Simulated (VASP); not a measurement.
# Ge (Fd-3m) in VASP: further runs

Runs on Ge. Level: r2SCAN. Tasks: single point.

Everything below comes from runs of VASP 6.6.1. Logs are shortened: lines on timing, memory, paths and dates and some standing lists are left out, and cuts for length are marked.

**1. The cell of the first run**

It takes space group Fd-3m (No. 227, cubic). Conventional cell: a = 5.673 Å, b = 5.673 Å, c = 5.673 Å, α = 90.00°, β = 90.00°, γ = 90.00°. Ge (site symmetry -43m) has 4 Ge at 2.46 Å within 3.2 Å.

**2. Single point, r2SCAN**

POSCAR

```
Ge
1.0
    0.0000000000      2.8366881187      2.8366881187
    2.8366881187      0.0000000000      2.8366881187
    2.8366881187      2.8366881187      0.0000000000
Ge
2
Direct
    0.0000000000      0.0000000000      0.0000000000
    0.2500000000      0.2500000000      0.2500000000
```

INCAR.step1

```
PREC = Accurate
ENCUT = 550
ISMEAR = 0
SIGMA = 0.02
LREAL = F
LASPH = T
NELM = 120
NBANDS = 21
GGA = PE
ALGO = Normal
EDIFF = 1E-5
LWAVE = T
LCHARG = F
GGA_COMPAT = F
```

INCAR.step2

```
PREC = Accurate
ENCUT = 550
EDIFF = 1E-6
ISMEAR = 0
SIGMA = 0.02
LREAL = F
LASPH = T
NELM = 120
ALGO = Normal
ISIF = 2
LWAVE = F
LCHARG = T
METAGGA = R2SCAN
LMIXTAU = T
LELF = T
LVHAR = T
NBANDS = 21
ISTART = 1
GGA_COMPAT = F
```

KPOINTS

```
Automatic mesh
0
Gamma
  12 12 12
```

Potentials or basis: VASP PAW PBE potentials, release 64 (Ge_d).

Started as:

```bash
> cat potpaw_PBE.64/Ge_d/POTCAR > POTCAR
> cp INCAR.step1 INCAR
> mpirun -np 1 vasp_std > vasp.out
> cp INCAR.step2 INCAR
> mpirun -np 1 vasp_std > vasp.out
```

OUTCAR:

```text
PREC = Accurate
   ENCUT = 550
   EDIFF = 1E-6
   ISMEAR = 0
   LREAL = F
   LASPH = T
   NELM = 120
   ISIF = 2
   METAGGA = R2SCAN
   ISTART = 1

 ion  position               nearest neighbor table
   1  0.000  0.000  0.000-   2 2.46   2 2.46   2 2.46   2 2.46
   2  0.250  0.250  0.250-   1 2.46   1 2.46   1 2.46   1 2.46

  LATTYP: Found a face centered cubic cell.
 ALAT       =     5.6733762374

  Lattice vectors:

 A1 = (   0.0000000000,   2.8366881187,   2.8366881187)
 A2 = (   2.8366881187,   0.0000000000,   2.8366881187)
 A3 = (   2.8366881187,   2.8366881187,   0.0000000000)

Analysis of symmetry for initial positions (statically):
=====================================================================
 Subroutine PRICEL returns:
 Original cell was already a primitive cell.

 Routine SETGRP: Setting up the symmetry group for a
 face centered cubic supercell.

 Subroutine GETGRP returns: Found 48 space group operations
 (whereof 24 operations were pure point group operations)
 out of a pool of 48 trial point group operations.

The static configuration has the point symmetry T_d .
 The point group associated with its full space group is O_h .

Analysis of symmetry for dynamics (positions and initial velocities):
=====================================================================
 Subroutine PRICEL returns:
 Original cell was already a primitive cell.

 Routine SETGRP: Setting up the symmetry group for a
 face centered cubic supercell.

 Subroutine GETGRP returns: Found 48 space group operations
 (whereof 24 operations were pure point group operations)
 out of a pool of 48 trial point group operations.

The dynamic configuration has the point symmetry T_d .
 The point group associated with its full space group is O_h .

 Subroutine INISYM returns: Found 48 space group operations
 (whereof 24 operations are pure point group operations),
 and found     1 'primitive' translations

----------------------------------------------------------------------------------------

                                     Primitive cell

  volume of cell :      45.6525

  direct lattice vectors                    reciprocal lattice vectors
     0.000000000  2.836688119  2.836688119    -0.176261887  0.176261887  0.176261887
     2.836688119  0.000000000  2.836688119     0.176261887 -0.176261887  0.176261887
     2.836688119  2.836688119  0.000000000     0.176261887  0.176261887 -0.176261887

  length of vectors
     4.011682810  4.011682810  4.011682810     0.305294543  0.305294543  0.305294543

  position of ions in fractional coordinates (direct lattice)
     0.000000000  0.000000000  0.000000000
     0.250000000  0.250000000  0.250000000

  ion indices of the primitive-cell ions
   primitive index   ion index
                 1           1
                 2           2

----------------------------------------------------------------------------------------

 KPOINTS: Automatic mesh

Automatic generation of k-mesh.
 Grid dimensions read from file:
 generate k-points for:   12   12   12

 Generating k-lattice:

  Cartesian coordinates                     Fractional coordinates (reciprocal lattice)
    -0.014688491  0.014688491  0.014688491     0.083333333  0.000000000  0.000000000
     0.014688491 -0.014688491  0.014688491     0.000000000  0.083333333  0.000000000
     0.014688491  0.014688491 -0.014688491     0.000000000  0.000000000  0.083333333

  Length of vectors
     0.025441212  0.025441212  0.025441212

  Shift w.r.t. Gamma in fractional coordinates (k-lattice)
     0.000000000  0.000000000  0.000000000

 Subroutine IBZKPT returns following result:
 ===========================================

 Found     72 irreducible k-points:

 Following reciprocal coordinates:
            Coordinates               Weight
  0.000000  0.000000  0.000000      1.000000
  0.083333  0.000000  0.000000      8.000000
  0.166667  0.000000  0.000000      8.000000
  0.250000  0.000000  0.000000      8.000000
  0.333333  0.000000  0.000000      8.000000
  0.416667  0.000000  0.000000      8.000000
[... 16 lines left out ...]
  0.500000  0.166667  0.000000     24.000000
 -0.416667  0.166667  0.000000     24.000000
 [... further k-points ...]
   k-points           NKPTS =     72   k-points in BZ     NKDIM =     72   number of bands    NBANDS=     21
   number of dos      NEDOS =    301   number of ions     NIONS =      2
   total plane-waves  NPLWV =  32768
   dimension x,y,z NGX =    32 NGY =   32 NGZ =   32
   dimension x,y,z NGXF=    64 NGYF=   64 NGZF=   64
   ions per type =               2
   NGX,Y,Z   is equivalent  to a cutoff of  13.26, 13.26, 13.26 a.u.
   NGXF,Y,Z  is equivalent  to a cutoff of  26.52, 26.52, 26.52 a.u.
 SYSTEM =  unknown system
   PREC   = accura    normal or accurate (medium, high low for compatibility)
   ISTART =      1    job   : 0-new  1-cont  2-samecut
   ICHARG =      0    charge: 1-file 2-atom 10-const
   ISPIN  =      1    spin polarized calculation?
   LNONCOLLINEAR =      F non collinear calculations
   LSORBIT =      F    spin-orbit coupling
   LASPH  =      T    aspherical Exc in radial PAW
   ENCUT  =  550.0 eV  40.42 Ry    6.36 a.u.   7.67  7.67  7.67*2*pi/ulx,y,z
   NELM   =    120;   NELMIN=  2; NELMDL=  0     # of ELM steps
   EDIFF  = 0.1E-05   stopping-criterion for ELM
   LREAL  =      F    real-space projection
   EDIFFG = 0.1E-04   stopping-criterion for IOM
   NSW    =      0    number of steps for IOM
   IBRION =     -1    ionic relax: 0-MD 1-quasi-New 2-CG
   NFREE  =      0    steps in history (QN), initial steepest desc. (CG)
   ISIF   =      2    stress and relaxation
   ISYM   =      2    0-nonsym 1-usesym 2-fastsym
   POTIM  = 0.5000    time-step for ionic-motion
   TEBEG  =    0.0;   TEEND  =   0.0 temperature during run
   PSTRESS=    0.0 pullay stress
   NELECT =      28.0000    total number of electrons
   NUPDOWN=      -1.0000    fix difference up-down
   EMIN   =  10.00;   EMAX   =-10.00  energy-range for DOS
   EFERMI =   0.00;   METHOD = LEGACY
   ISMEAR =     0;   SIGMA  =   0.02  broadening in eV -4-tet -1-fermi 0-gaus
   EFERMI_NEDOS =   21; number of points for ismear=-14 and -15
   IALGO  =     38    algorithm
   IMIX   =      4    mixing-type and parameters
     AMIX     =   0.40;   BMIX     =  1.00
     AMIX_MAG =   1.60;   BMIX_MAG =  1.00
  volume/ion in A,a.u.               =      22.83       154.04
  Fermi-wavevector in a.u.,A,eV,Ry     =   1.390932  2.628480 26.323083  1.934692
  Thomas-Fermi vector in A             =   2.514820
   LORBIT       =      0    0 simple, 1 ext, 2 COOP (PROOUT), +10 PAW based schemes
   METAGGA = R2SCAN    functional components
   LHFCALC =     F    Hartree Fock is set to
   AEXX    =    0.0000 exact exchange contribution
   IVDW    =     0    specifies the selected vdW correction
   LEPSILON=     F    determine dielectric tensor
   LRPA    =     F    only Hartree local field effects (RPA)
 non-spin polarized calculation
 Gauss-broadening in eV      SIGMA  =   0.02
  energy-cutoff  :      550.00
  volume of cell :       45.65
 maximum number of plane-waves:      1363
   NGX = 15   NGY = 15   NGZ = 15

 number of electron      28.0000019 magnetization

 Free energy of the ion-electron system (eV)
  ---------------------------------------------------
  ext. energy  EPLUGINS =         0.00000000
  ---------------------------------------------------
  free energy    TOTEN  =       -27.74502937 eV

  energy without entropy =      -27.74502937  energy(sigma->0) =      -27.74502937

 E-fermi :   4.9204     XC(G=0): -10.7766

 val. band max:        4.7198564353   @ k =   0.0000   0.0000   0.0000
 cond. band min:       5.0445818602   @ k =   0.0000   0.0000   0.0000
 fundamental gap:      0.3247254249
 Fermi energy:         4.9203681176

 k-point     1 :       0.0000    0.0000    0.0000
  band No.  band energies     occupation
      1     -20.7621      2.00000
      2     -20.7621      2.00000
      3     -20.7621      2.00000
      4     -20.7233      2.00000
      5     -20.7233      2.00000
      6     -20.5104      2.00000
[... 13 lines left out ...]
     20      14.6350      0.00000
     21      14.6351      0.00000

 k-point     2 :       0.0833    0.0000    0.0000
  band No.  band energies     occupation
      1     -20.7665      2.00000
      2     -20.7665      2.00000
      3     -20.7610      2.00000
      4     -20.7174      2.00000
      5     -20.7174      2.00000
      6     -20.5158      2.00000
[... 13 lines left out ...]
     20      14.0939      0.00000
     21      14.0939      0.00000

 k-point     3 :       0.1667    0.0000    0.0000
  band No.  band energies     occupation
      1     -20.7742      2.00000
      2     -20.7742      2.00000
      3     -20.7578      2.00000
      4     -20.7055      2.00000
      5     -20.7055      2.00000
      6     -20.5252      2.00000
[... 13 lines left out ...]
     20      13.5330      0.00000
     21      13.5330      0.00000

 k-point     4 :       0.2500    0.0000    0.0000
  band No.  band energies     occupation
      1     -20.7806      2.00000
      2     -20.7806      2.00000
      3     -20.7534      2.00000
      4     -20.6940      2.00000
      5     -20.6940      2.00000
      6     -20.5332      2.00000
[... 13 lines left out ...]
     20      13.5172      0.00000
     21      13.5172      0.00000

 k-point     5 :       0.3333    0.0000    0.0000
  band No.  band energies     occupation
      1     -20.7846      2.00000
      2     -20.7846      2.00000
      3     -20.7489      2.00000
      4     -20.6858      2.00000
      5     -20.6858      2.00000
      6     -20.5382      2.00000
[... 13 lines left out ...]
     20      14.1849      0.00000
     21      14.1849      0.00000

 k-point     6 :       0.4167    0.0000    0.0000
  band No.  band energies     occupation
      1     -20.7865      2.00000
      2     -20.7865      2.00000
      3     -20.7456      2.00000
      4     -20.6815      2.00000
      5     -20.6815      2.00000
      6     -20.5403      2.00000
[... 13 lines left out ...]
     20      15.4009      0.00000
     21      15.4009      0.00000

 k-point     7 :       0.5000    0.0000    0.0000
  band No.  band energies     occupation
      1     -20.7870      2.00000
      2     -20.7870      2.00000
      3     -20.7443      2.00000
      4     -20.6803      2.00000
      5     -20.6803      2.00000
      6     -20.5408      2.00000
[... 13 lines left out ...]
     20      16.5109      0.00000
     21      16.5577      0.00000
[... 291 lines left out ...]
      1     -20.7826      2.00000
      2     -20.7770      2.00000
      3     -20.7631      2.00000
      4     -20.6971      2.00000
      5     -20.6703      2.00000
      6     -20.5766      2.00000
[... 13 lines left out ...]
     20      14.6391      0.00000
     21      15.1672      0.00000

 k-point    21 :       0.3333    0.1667    0.0000
  band No.  band energies     occupation
      1     -20.7925      2.00000
      2     -20.7824      2.00000
      3     -20.7513      2.00000
      4     -20.6858      2.00000
      5     -20.6588      2.00000
      6     -20.5867      2.00000
[... 13 lines left out ...]
     20      15.0498      0.00000
     21      15.5214      0.00000

 k-point    22 :       0.4167    0.1667    0.0000
  band No.  band energies     occupation
      1     -20.7999      2.00000
      2     -20.7869      2.00000
      3     -20.7383      2.00000
      4     -20.6753      2.00000
      5     -20.6544      2.00000
      6     -20.5883      2.00000
[... 13 lines left out ...]
     20      15.5038      0.00000
     21      16.4584      0.00000

 k-point    23 :       0.5000    0.1667    0.0000
  band No.  band energies     occupation
      1     -20.8040      2.00000
      2     -20.7906      2.00000
      3     -20.7273      2.00000
      4     -20.6662      2.00000
      5     -20.6581      2.00000
      6     -20.5810      2.00000
[... 13 lines left out ...]
     20      16.3972      0.00000
     21      16.5615      0.00000

 k-point    24 :      -0.4167    0.1667    0.0000
  band No.  band energies     occupation
      1     -20.8042      2.00000
      2     -20.7931      2.00000
      3     -20.7215      2.00000
      4     -20.6675      2.00000
      5     -20.6597      2.00000
      6     -20.5673      2.00000
[... 13 lines left out ...]
     20      14.9221      0.00000
     21      15.7102      0.00000

 [... further k-points ...]
[... 5 lines left out ...]
  --------------------------------------------------------------------------------------
  -------------------------------------------------------------------------------------
  Total        0.0547797      0.0547797      0.0547797      0.0000000      0.0000000     -0.0000000
  in kB        1.9224959      1.9224959      1.9224959      0.0000000      0.0000000     -0.0000000
  external PRESSURE =       1.9224959 kB  Pullay stress =       0.0000000 kB

 VOLUME and BASIS-vectors are now :
 -----------------------------------------------------------------------------
  energy-cutoff  :      550.00
  volume of cell :       45.65
      direct lattice vectors                 reciprocal lattice vectors
     0.000000000  2.836688119  2.836688119    -0.176261887  0.176261887  0.176261887
     2.836688119  0.000000000  2.836688119     0.176261887 -0.176261887  0.176261887
     2.836688119  2.836688119  0.000000000     0.176261887  0.176261887 -0.176261887

 POSITION                                       TOTAL-FORCE (eV/Angst)
 -----------------------------------------------------------------------------------
      0.00000      0.00000      0.00000        -0.000000     -0.000000     -0.000000
      1.41834      1.41834      1.41834         0.000000      0.000000      0.000000
 -----------------------------------------------------------------------------------
    total drift:                               -0.000000      0.000000      0.000000

  FREE ENERGIE OF THE ION-ELECTRON SYSTEM (eV)
  ---------------------------------------------------
  free  energy   TOTEN  =       -27.7450293666 eV

  energy  without entropy=      -27.7450293666  energy(sigma->0) =      -27.74502937
```

Wall time 2.3 min (1 thread of Intel Xeon 8481C, shared host); peak memory 0.22 GiB.

Results:

```
Free energy            : -27.7450 eV
Pressure               : 0.2 GPa
Band gap on the k mesh : 0.32 eV
```

Caveat: the PAW data sets were made with another functional, which shifts forces and pressure a little. A k mesh can miss the band edges.

**3. Single point, r2SCAN**

POSCAR is that of step 2.

INCAR.step1

```
SYSTEM = Ge
ALGO = Normal
EDIFF = 1E-5
ENCUT = 550
GGA = PE
GGA_COMPAT = .False.
ISMEAR = 0
LASPH = .True.
LCHARG = .False.
LREAL = .False.
LWAVE = .True.
NBANDS = 21
NELM = 120
PREC = Accurate
SIGMA = 0.02
```

INCAR.step2

```
SYSTEM = Ge
ALGO = Normal
EDIFF = 1E-6
ENCUT = 550
GGA_COMPAT = .False.
ISIF = 2
ISMEAR = 0
ISTART = 1
LASPH = .True.
LCHARG = .False.
LMIXTAU = .True.
LREAL = .False.
LWAVE = .False.
METAGGA = R2SCAN
NBANDS = 21
NELM = 120
PREC = Accurate
SIGMA = 0.02
```

KPOINTS

```
k-points
0
Gamma
  12 12 12
  0 0 0
```

Potentials or basis: VASP PAW PBE potentials, release 64 (Ge_d).

Started as:

```bash
> cat potpaw_PBE.64/Ge_d/POTCAR > POTCAR
> cp INCAR.step1 INCAR
> mpirun -np 1 vasp_std > vasp.out
> cp INCAR.step2 INCAR
> mpirun -np 1 vasp_std > vasp.out
```

OUTCAR:

```text
SYSTEM = Ge
   EDIFF = 1E-6
   ENCUT = 550
   ISIF = 2
   ISMEAR = 0
   ISTART = 1
   LASPH = .True.
   LREAL = .False.
   METAGGA = R2SCAN
   NELM = 120
   PREC = Accurate

 ion  position               nearest neighbor table
   1  0.000  0.000  0.000-   2 2.46   2 2.46   2 2.46   2 2.46
   2  0.250  0.250  0.250-   1 2.46   1 2.46   1 2.46   1 2.46

  LATTYP: Found a face centered cubic cell.
 ALAT       =     5.6733762374

  Lattice vectors:

 A1 = (   0.0000000000,   2.8366881187,   2.8366881187)
 A2 = (   2.8366881187,   0.0000000000,   2.8366881187)
 A3 = (   2.8366881187,   2.8366881187,   0.0000000000)
[... 190 lines left out ...]
      5     -20.7233      2.00000
      6     -20.5104      2.00000
[... 565 lines left out ...]
     20      14.9221      0.00000
     21      15.7102      0.00000

 [... further k-points ...]
[... 5 lines left out ...]
  --------------------------------------------------------------------------------------
  -------------------------------------------------------------------------------------
  Total        0.0547797      0.0547797      0.0547797      0.0000000      0.0000000     -0.0000000
  in kB        1.9224959      1.9224959      1.9224959      0.0000000      0.0000000     -0.0000000
  external PRESSURE =       1.9224959 kB  Pullay stress =       0.0000000 kB

 VOLUME and BASIS-vectors are now :
 -----------------------------------------------------------------------------
  energy-cutoff  :      550.00
  volume of cell :       45.65
      direct lattice vectors                 reciprocal lattice vectors
     0.000000000  2.836688119  2.836688119    -0.176261887  0.176261887  0.176261887
     2.836688119  0.000000000  2.836688119     0.176261887 -0.176261887  0.176261887
     2.836688119  2.836688119  0.000000000     0.176261887  0.176261887 -0.176261887

 POSITION                                       TOTAL-FORCE (eV/Angst)
 -----------------------------------------------------------------------------------
      0.00000      0.00000      0.00000        -0.000000     -0.000000     -0.000000
      1.41834      1.41834      1.41834         0.000000      0.000000      0.000000
 -----------------------------------------------------------------------------------
    total drift:                               -0.000000      0.000000      0.000000

  FREE ENERGIE OF THE ION-ELECTRON SYSTEM (eV)
  ---------------------------------------------------
  free  energy   TOTEN  =       -27.7450293666 eV

  energy  without entropy=      -27.7450293666  energy(sigma->0) =      -27.74502937
```

OSZICAR.step1:

```text
N       E                     dE             d eps       ncg     rms          rms(c)
DAV:   1     0.193020236338E+03    0.19302E+03   -0.14963E+04  3387   0.375E+03
DAV:   2     0.192538837386E+02   -0.17377E+03   -0.16827E+03  3024   0.643E+02
DAV:   3    -0.815869659974E+01   -0.27413E+02   -0.27235E+02  3404   0.146E+02
DAV:   4    -0.908624739911E+01   -0.92755E+00   -0.92703E+00  3444   0.314E+01
DAV:   5    -0.910155779679E+01   -0.15310E-01   -0.15310E-01  3429   0.444E+00    0.316E+00
DAV:   6    -0.904476159867E+01    0.56796E-01   -0.21213E-02  3482   0.143E+00    0.188E+00
DAV:   7    -0.901487708627E+01    0.29885E-01   -0.47036E-02  3383   0.196E+00    0.147E-01
DAV:   8    -0.901659062487E+01   -0.17135E-02   -0.60105E-03  3364   0.961E-01    0.423E-02
DAV:   9    -0.901672695495E+01   -0.13633E-03   -0.21126E-04  3493   0.207E-01    0.159E-02
DAV:  10    -0.901674866046E+01   -0.21706E-04   -0.41719E-05  2773   0.760E-02    0.603E-03
DAV:  11    -0.901675059160E+01   -0.19311E-05   -0.86981E-06  2344   0.522E-02
   1 F= -.90167506E+01 E0= -.90167417E+01  d E =-.178795E-04
```

It took 2.1 min on 1 thread of Intel Xeon 8481C, shared host; peak memory 0.22 GiB.

Results:

```
Free energy            : -27.7450 eV
Pressure               : 0.2 GPa
Band gap on the k mesh : 0.32 eV
```

Caveat: the PAW data sets were made with another functional, which shifts forces and pressure a little.
